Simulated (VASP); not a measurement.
# KBr (Fm-3m) in VASP: notebook

KBr is run at these levels: PBE, PBEsol; tasks: dielectric tensor, elastic constants.

Program: VASP 6.6.1. These are calculated values, not measurements. Logs are shortened: lines on timing, memory, paths and dates and some standing lists are left out, and cuts for length are marked.

## (1) The cell of the first run

Symmetry: Fm-3m, No. 225, cubic system. Conventional cell: a = 6.600 Å, b = 6.600 Å, c = 6.600 Å, α = 90.00°, β = 90.00°, γ = 90.00°. Br (site symmetry m-3m) has 6 K at 3.30 Å within 4.3 Å. K (site symmetry m-3m) has 6 Br at 3.30 Å within 4.3 Å.

## (2) Dielectric tensor, PBE

INCAR

```
SYSTEM = KBr
  ALGO = Normal
  EDIFF = 1E-8
  ENCUT = 520
  GGA = PE
  ISIF = 2
  ISMEAR = 0
  LASPH = .True.
  LCHARG = .False.
  LEPSILON = .True.
  LREAL = .False.
  LWAVE = .False.
  NELM = 80
  PREC = Accurate
  SIGMA = 0.01
```

KPOINTS

```
k-points
0
Gamma
  7 7 7
  0 0 0
```

POSCAR

```
KBr
1.0
    0.0000000000      3.3000000000      3.3000000000
    3.3000000000      0.0000000000      3.3000000000
    3.3000000000      3.3000000000      0.0000000000
Br K
1 1
Direct
    0.5000000000      0.5000000000      0.5000000000
    0.0000000000      0.0000000000      0.0000000000
```

Potentials or basis: VASP PAW PBE potentials, release 64 (Br, K_sv).

On the command line:

```
$ cat potpaw_PBE.64/Br/POTCAR potpaw_PBE.64/K_sv/POTCAR > POTCAR
$ mpirun -np 1 vasp_std > vasp.out
```

OUTCAR:

```text
SYSTEM = KBr
   EDIFF = 1E-8
   ENCUT = 520
   GGA = PE
   ISIF = 2
   ISMEAR = 0
   LASPH = .True.
   LEPSILON = .True.
   LREAL = .False.
   NELM = 80
   PREC = Accurate

 ion  position               nearest neighbor table
   1  0.500  0.500  0.500-   2 3.30   2 3.30   2 3.30   2 3.30   2 3.30   2 3.30
   2  0.000  0.000  0.000-   1 3.30   1 3.30   1 3.30   1 3.30   1 3.30   1 3.30

  LATTYP: Found a face centered cubic cell.
 ALAT       =     6.6000000000

  Lattice vectors:

 A1 = (   0.0000000000,   3.3000000000,   3.3000000000)
 A2 = (   3.3000000000,   0.0000000000,   3.3000000000)
 A3 = (   3.3000000000,   3.3000000000,   0.0000000000)

Analysis of symmetry for initial positions (statically):
=====================================================================
 Subroutine PRICEL returns:
 Original cell was already a primitive cell.

 Routine SETGRP: Setting up the symmetry group for a
 face centered cubic supercell.

 Subroutine GETGRP returns: Found 48 space group operations
 (whereof 48 operations were pure point group operations)
 out of a pool of 48 trial point group operations.

The static configuration has the point symmetry O_h .

Analysis of symmetry for dynamics (positions and initial velocities):
=====================================================================
 Subroutine PRICEL returns:
 Original cell was already a primitive cell.

 Routine SETGRP: Setting up the symmetry group for a
 face centered cubic supercell.

 Subroutine GETGRP returns: Found 48 space group operations
 (whereof 48 operations were pure point group operations)
 out of a pool of 48 trial point group operations.

The dynamic configuration has the point symmetry O_h .

 Subroutine INISYM returns: Found 48 space group operations
 (whereof 48 operations are pure point group operations),
 and found     1 'primitive' translations

----------------------------------------------------------------------------------------

                                     Primitive cell

  volume of cell :      71.8740

  direct lattice vectors                    reciprocal lattice vectors
     0.000000000  3.300000000  3.300000000    -0.151515152  0.151515152  0.151515152
     3.300000000  0.000000000  3.300000000     0.151515152 -0.151515152  0.151515152
     3.300000000  3.300000000  0.000000000     0.151515152  0.151515152 -0.151515152

  length of vectors
     4.666904756  4.666904756  4.666904756     0.262431941  0.262431941  0.262431941

  position of ions in fractional coordinates (direct lattice)
     0.500000000  0.500000000  0.500000000
     0.000000000  0.000000000  0.000000000

  ion indices of the primitive-cell ions
   primitive index   ion index
                 1           1
                 2           2

----------------------------------------------------------------------------------------

 KPOINTS: k-points

Automatic generation of k-mesh.
 Grid dimensions read from file:
 generate k-points for:    7    7    7

 Generating k-lattice:

  Cartesian coordinates                     Fractional coordinates (reciprocal lattice)
    -0.021645022  0.021645022  0.021645022     0.142857143  0.000000000  0.000000000
     0.021645022 -0.021645022  0.021645022     0.000000000  0.142857143  0.000000000
     0.021645022  0.021645022 -0.021645022     0.000000000  0.000000000  0.142857143

  Length of vectors
     0.037490277  0.037490277  0.037490277

  Shift w.r.t. Gamma in fractional coordinates (k-lattice)
     0.000000000  0.000000000  0.000000000

 Subroutine IBZKPT returns following result:
 ===========================================

 Found     20 irreducible k-points:

 Following reciprocal coordinates:
            Coordinates               Weight
  0.000000  0.000000  0.000000      1.000000
  0.142857  0.000000  0.000000      8.000000
  0.285714  0.000000  0.000000      8.000000
  0.428571  0.000000  0.000000      8.000000
  0.142857  0.142857  0.000000      6.000000
  0.285714  0.142857  0.000000     24.000000
[... 12 lines left out ...]
 -0.428571  0.428571  0.142857     24.000000
 -0.285714  0.428571  0.142857     24.000000
   k-points           NKPTS =     20   k-points in BZ     NKDIM =     20   number of bands    NBANDS=     12
   number of dos      NEDOS =    301   number of ions     NIONS =      2
   total plane-waves  NPLWV =  46656
   dimension x,y,z NGX =    36 NGY =   36 NGZ =   36
   dimension x,y,z NGXF=    72 NGYF=   72 NGZF=   72
   ions per type =               1   1
   NGX,Y,Z   is equivalent  to a cutoff of  12.82, 12.82, 12.82 a.u.
   NGXF,Y,Z  is equivalent  to a cutoff of  25.65, 25.65, 25.65 a.u.
 SYSTEM =  KBr
   PREC   = accura    normal or accurate (medium, high low for compatibility)
   ISTART =      0    job   : 0-new  1-cont  2-samecut
   ICHARG =      2    charge: 1-file 2-atom 10-const
   ISPIN  =      1    spin polarized calculation?
   LNONCOLLINEAR =      F non collinear calculations
   LSORBIT =      F    spin-orbit coupling
   LASPH  =      T    aspherical Exc in radial PAW
   ENCUT  =  520.0 eV  38.22 Ry    6.18 a.u.   8.68  8.68  8.68*2*pi/ulx,y,z
   NELM   =     80;   NELMIN=  2; NELMDL= -5     # of ELM steps
   EDIFF  = 0.1E-07   stopping-criterion for ELM
   LREAL  =      F    real-space projection
   EDIFFG = 0.1E-06   stopping-criterion for IOM
   NSW    =      0    number of steps for IOM
   IBRION =     -1    ionic relax: 0-MD 1-quasi-New 2-CG
   NFREE  =      0    steps in history (QN), initial steepest desc. (CG)
   ISIF   =      2    stress and relaxation
   ISYM   =      2    0-nonsym 1-usesym 2-fastsym
   POTIM  = 0.5000    time-step for ionic-motion
   TEBEG  =    0.0;   TEEND  =   0.0 temperature during run
   PSTRESS=    0.0 pullay stress
   NELECT =      16.0000    total number of electrons
   NUPDOWN=      -1.0000    fix difference up-down
   EMIN   =  10.00;   EMAX   =-10.00  energy-range for DOS
   EFERMI =   0.00;   METHOD = LEGACY
   ISMEAR =     0;   SIGMA  =   0.01  broadening in eV -4-tet -1-fermi 0-gaus
   EFERMI_NEDOS =   21; number of points for ismear=-14 and -15
   IALGO  =     38    algorithm
   IMIX   =      4    mixing-type and parameters
     AMIX     =   0.40;   BMIX     =  1.00
     AMIX_MAG =   1.60;   BMIX_MAG =  1.00
  volume/ion in A,a.u.               =      35.94       242.51
  Fermi-wavevector in a.u.,A,eV,Ry     =   0.992181  1.874950 13.393889  0.984423
  Thomas-Fermi vector in A             =   2.123975
   LORBIT       =      0    0 simple, 1 ext, 2 COOP (PROOUT), +10 PAW based schemes
   GGA     = PE    functional components
   LHFCALC =     F    Hartree Fock is set to
   AEXX    =    0.0000 exact exchange contribution
   IVDW    =     0    specifies the selected vdW correction
   LEPSILON=     T    determine dielectric tensor
   LRPA    =     F    only Hartree local field effects (RPA)
 non-spin polarized calculation
 Gauss-broadening in eV      SIGMA  =   0.01
  energy-cutoff  :      520.00
  volume of cell :       71.87
 maximum number of plane-waves:      1948
   NGX = 17   NGY = 17   NGZ = 17

--------------------------------------- Ionic step        1  -------------------------------------------

 number of electron      15.9999997 magnetization

 E-fermi :  -1.6258     XC(G=0):  -7.3706

 val. band max:       -1.7406199235   @ k =   0.0000   0.0000   0.0000
 cond. band min:       2.6932876804   @ k =   0.0000   0.0000   0.0000
 fundamental gap:      4.4339076039
 Fermi energy:        -1.6257795155

 k-point     1 :       0.0000    0.0000    0.0000
  band No.  band energies     occupation
      1     -29.5217      2.00000
      2     -14.0328      2.00000
      3     -12.9990      2.00000
      4     -12.9990      2.00000
      5     -12.9990      2.00000
      6      -1.7406      2.00000
      7      -1.7406      2.00000
      8      -1.7406      2.00000
      9       2.6933      0.00000
     10       5.8635      0.00000
     11       5.8635      0.00000
     12       5.8635      0.00000
[... 271 lines left out ...]
 k-point    20 :      -0.2857    0.4286    0.1429
  band No.  band energies     occupation
      1     -29.5145      2.00000
      2     -14.0469      2.00000
      3     -13.0657      2.00000
      4     -13.0419      2.00000
      5     -12.8976      2.00000
      6      -2.4147      2.00000
      7      -2.3662      2.00000
      8      -2.1587      2.00000
      9       5.3125      0.00000
     10       6.0447      0.00000
     11       6.5910      0.00000
     12       7.3080      0.00000

  FORCE on cell =-STRESS in cart. coord.  units (eV):
  Direction    XX          YY          ZZ          XY          YZ          ZX
  --------------------------------------------------------------------------------------
  -------------------------------------------------------------------------------------
  Total        0.3383115      0.3383115      0.3383115      0.0000000      0.0000000      0.0000000
  in kB        7.5414609      7.5414609      7.5414609      0.0000000      0.0000000      0.0000000
  external PRESSURE =       7.5414609 kB  Pullay stress =       0.0000000 kB

 VOLUME and BASIS-vectors are now :
 -----------------------------------------------------------------------------
  energy-cutoff  :      520.00
  volume of cell :       71.87
      direct lattice vectors                 reciprocal lattice vectors
     0.000000000  3.300000000  3.300000000    -0.151515152  0.151515152  0.151515152
     3.300000000  0.000000000  3.300000000     0.151515152 -0.151515152  0.151515152
     3.300000000  3.300000000  0.000000000     0.151515152  0.151515152 -0.151515152

 POSITION                                       TOTAL-FORCE (eV/Angst)
 -----------------------------------------------------------------------------------
      3.30000      3.30000      3.30000        -0.000000     -0.000000     -0.000000
      0.00000      0.00000      0.00000         0.000000      0.000000      0.000000
 -----------------------------------------------------------------------------------
    total drift:                                0.000000      0.000000      0.000000

  FREE ENERGIE OF THE ION-ELECTRON SYSTEM (eV)
  ---------------------------------------------------
  free  energy   TOTEN  =        -6.2150846712 eV

  energy  without entropy=       -6.2150846712  energy(sigma->0) =       -6.21508467

 HEAD OF MICROSCOPIC STATIC DIELECTRIC TENSOR (INDEPENDENT PARTICLE, excluding Hartree and local field effects)
 ------------------------------------------------------
           2.823079    -0.000000     0.000000
          -0.000000     2.823079     0.000000
           0.000000    -0.000000     2.823079
 ------------------------------------------------------

 Free energy of the ion-electron system (eV)
  ---------------------------------------------------
  ---------------------------------------------------
  free energy    TOTEN  =        -0.35769160 eV

  energy without entropy =       -0.35769160

------------------------ aborting loop because EDIFF is reached ----------------------------------------

--------------------------------------- Ionic step        2  -------------------------------------------

------------------------ aborting loop because EDIFF is reached ----------------------------------------

--------------------------------------- Ionic step        3  -------------------------------------------

 Free energy of the ion-electron system (eV)
  ---------------------------------------------------
  ---------------------------------------------------
  free energy    TOTEN  =        -0.35768843 eV

  energy without entropy =       -0.35768843

------------------------ aborting loop because EDIFF is reached ----------------------------------------

 PIEZOELECTRIC TENSOR FIELD DIRECTION 3  (e Angst)
 -----------------------------------------------------------------------------
    -0.00014  0.00000  0.00000           (  0.00000  0.00000  0.00000)
     0.00000 -0.00014 -0.00000           (  0.00000  0.00000 -0.00000)
     0.00000 -0.00000 -0.00081           (  0.00000 -0.00000  0.00001)

 PIEZOELECTRIC TENSOR FIELD DIRECTION 3  (C/m^2)
 -----------------------------------------------------------------------------
    -0.00003  0.00000  0.00000
     0.00000 -0.00003 -0.00000
     0.00000 -0.00000 -0.00018

 MACROSCOPIC STATIC DIELECTRIC TENSOR (including local field effects in DFT)
 ------------------------------------------------------
           2.552704    -0.000000    -0.000000
          -0.000000     2.552704    -0.000000
           0.000000     0.000000     2.552704
 ------------------------------------------------------

 PIEZOELECTRIC TENSOR (including local field effects)  for field in x, y, z        (e  Angst)
          XX          YY          ZZ          XY          YZ          ZX
  --------------------------------------------------------------------------------
  x     0.00000     0.00000     0.00000     0.00000     0.00000     0.00000
  y     0.00000     0.00000     0.00000     0.00000     0.00000     0.00000
  z     0.00000     0.00000     0.00000     0.00000     0.00000     0.00000

 PIEZOELECTRIC TENSOR (including local field effects)  for field in x, y, z        (C/m^2)
          XX          YY          ZZ          XY          YZ          ZX
  --------------------------------------------------------------------------------
  x     0.00000     0.00000     0.00000     0.00000     0.00000     0.00000
  y     0.00000     0.00000     0.00000     0.00000     0.00000     0.00000
  z     0.00000     0.00000     0.00000     0.00000     0.00000     0.00000

 BORN EFFECTIVE CHARGES (including local field effects) (in |e|, cummulative output)
 ---------------------------------------------------------------------------------
 ion    1
    1    -1.12800     0.00000     0.00000
    2    -0.00000    -1.12800     0.00000
    3     0.00000     0.00000    -1.12800
 ion    2
    1     1.12800    -0.00000     0.00000
    2     0.00000     1.12800     0.00000
    3     0.00000     0.00000     1.12800
```

It took 4.1 min on 1 thread of AMD EPYC 9R45 (Zen 5), shared host; peak memory 0.26 GiB.

What came out:

| Item | Value |
| --- | --- |
| Band gap on the k mesh | 4.43 eV |
| Electronic dielectric tensor (diagonal) | 2.55 |
| Born charges (mean of the diagonal) | Br -1.13; K +1.13 e |

Electronic dielectric tensor:
```
2.55 0.00 0.00
0.00 2.55 0.00
0.00 0.00 2.55
```

Born effective charge tensors (e):
atom 1, Br
```
-1.13  0.00  0.00
 0.00 -1.13  0.00
 0.00  0.00 -1.13
```
atom 2, K
```
1.13 0.00 0.00
0.00 1.13 0.00
0.00 0.00 1.13
```

Caveat: an odd mesh through Γ misses points on the zone boundary, where band edges can lie.

## (3) Elastic constants, PBEsol

INCAR

```
SYSTEM = KBr
PREC     = Accurate       ! precision mode
ENCUT    = 600            ! plane-wave cutoff, eV
EDIFF    = 1E-8           ! SCF threshold, eV
ISMEAR   = -1             ! smearing method
SIGMA    = 0.05           ! smearing width, eV
LREAL    = .False.        ! projectors in reciprocal space
LASPH    = .True.         ! aspherical terms in the spheres
NELM     = 80             ! most SCF steps
ALGO     = Normal         ! electronic algorithm
ISIF     = 3              ! what is computed and relaxed
LWAVE    = .False.        ! write WAVECAR
LCHARG   = .False.        ! write CHGCAR
GGA      = PS             ! functional
NBANDS   = 15             ! bands
IBRION   = 6              ! ionic algorithm
NFREE    = 2            
POTIM    = 0.015          ! step
NSW      = 1              ! ionic steps
```

KPOINTS

```
Automatic mesh
0
Gamma
  5 5 5
  0 0 0
```

POSCAR is that of step 2.

Potentials or basis: VASP PAW PBE potentials, release 64 (Br, K_sv).

On the command line:

```
$ cat potpaw_PBE.64/Br/POTCAR potpaw_PBE.64/K_sv/POTCAR > POTCAR
$ mpirun -np 1 vasp_std > vasp.out
```

It took 7.5 min on 1 thread of Intel Xeon Platinum 8259CL at 2.50GHz (Skylake/Cascade Lake), shared host; peak memory 0.3 GiB.

It converged, with:

| Item | Value |
| --- | --- |
| Elastic constants C11, C12, C44 | 33, 4, 5 GPa |
| Voigt bulk modulus | 14 GPa |
| Highest phonon frequency at Γ, LO-TO splitting left out | 107 cm⁻¹ |

Phonon frequencies in cm⁻¹ (negative: imaginary):
```csv
q point,frequencies
"(0.000, 0.000, 0.000)",0 0 0 107 107 107
```

Elastic tensor in Voigt notation (GPa, in the Cartesian axes of the cell as first typed):
```
33  4  4  0  0  0
 4 33  4  0  0  0
 4  4 33  0  0  0
 0  0  0  5  0  0
 0  0  0  0  5  0
 0  0  0  0  0  5
```

Clamped-ion elastic tensor (GPa):
```
33  4  4  0  0  0
 4 33  4  0  0  0
 4  4 33  0  0  0
 0  0  0  5  0  0
 0  0  0  0  5  0
 0  0  0  0  0  5
```

Pressure term: the cell is under a tension of 0.28 GPa (a pressure of −0.28 GPa), the mean of the first three numbers on OUTCAR's first "in kB" line. That line isn't among those quoted here. With IBRION = 6, VASP's tables follow a convention in which the nine constants of the upper-left block (C11, C12, …, C33) lack the cell's pressure, while stability, moduli and sound speeds follow from the slopes of stress against strain, which include it. So 0.28 GPa was taken from those nine, and the others, such as C44, are unchanged.

Caveat: the PAW data sets were made with another functional, which shifts forces and pressure a little.
